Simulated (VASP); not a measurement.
Write the native input for VASP 6.6.1 that does the following.

| Item | Value |
| --- | --- |
| Task | single point |
| Functional | r2SCAN |
| Potentials or basis | VASP PAW PBE potentials, release 64 (Mn_pv) |
| Cutoff | 520 eV |
| k mesh | 11 × 11 × 11 |
| Occupations | fermi-dirac, width 0.05 eV |
| Spin | collinear spin, antiferromagnetic start |
| Starting moments | [3.833, -3.833] μB |
| Dipole correction | no |
| Further INCAR settings | ALGO = Normal; EDIFF = 1e-06; NBANDS = 24 |

The system is Mn.

```
Mn
1.0
     3.14334    0.00000    0.00000
     0.00000    3.14334    0.00000
     0.00000    0.00000    3.14334
Mn
2
Direct
  0.00000 0.00000 0.00000
  0.50000 0.50000 0.50000
```

This isn't the form of Mn at room conditions, which is a 58-atom cubic cell.

These files were run (other wordings do the same):

POSCAR

```
Mn
1.0
    3.1433437962      0.0000000000      0.0000000000
    0.0000000000      3.1433437962      0.0000000000
    0.0000000000      0.0000000000      3.1433437962
Mn
2
Direct
    0.0000000000      0.0000000000      0.0000000000
    0.5000000000      0.5000000000      0.5000000000
```

INCAR.step1

```
SYSTEM = Mn
PREC = Accurate ; ENCUT = 520
ISMEAR = -1 ; SIGMA = 0.05
LREAL = .False. ; LASPH = .True.
NELM = 150 ; ISPIN = 2
MAGMOM = 3.833 -3.833 ; LMAXMIX = 4
NBANDS = 24 ; GGA = PE
ALGO = Normal ; EDIFF = 1E-4
LWAVE = .True. ; LCHARG = .False.
```

INCAR.step2

```
SYSTEM = Mn
PREC = Accurate ; ENCUT = 520
EDIFF = 1E-6 ; ISMEAR = -1
SIGMA = 0.05 ; LREAL = .False.
LASPH = .True. ; NELM = 150
ALGO = Normal ; ISIF = 2
LWAVE = .False. ; LCHARG = .True.
ISPIN = 2 ; MAGMOM = 3.833 -3.833
LORBIT = 11 ; LMAXMIX = 4
METAGGA = R2SCAN ; LMIXTAU = .True.
LELF = .True. ; LVHAR = .True.
NBANDS = 24 ; ISTART = 1
```

KPOINTS

```
regular mesh
0
Gamma
  11 11 11
  0 0 0
```

Potentials or basis: VASP PAW PBE potentials, release 64 (Mn_pv).

Launch:

```console
$ cat potpaw_PBE.64/Mn_pv/POTCAR > POTCAR
$ cp INCAR.step1 INCAR
$ mpirun -np 1 vasp_std > vasp.out
$ cp INCAR.step2 INCAR
$ mpirun -np 1 vasp_std > vasp.out
```

Results of the run:

| Property | Result |
| --- | --- |
| Pressure | -2.8 GPa |
| Band gap on the k mesh | zero (filled and empty bands overlap) |
| Net moment | 0.00 μB per cell |
| Site moments | Mn +3.92, -3.92 μB |
| Valence electrons inside the program's atomic spheres | Mn 11.48 |

Caveat: the antiferromagnetic order is the one typed at the start, and another may lie lower; the PAW data sets were made with another functional, which shifts forces and pressure a little.

Wall time 77 s on 1 thread of Intel(R) Xeon(R) 6975P-C (Granite Rapids), on a shared host, peak memory 0.19 GiB.
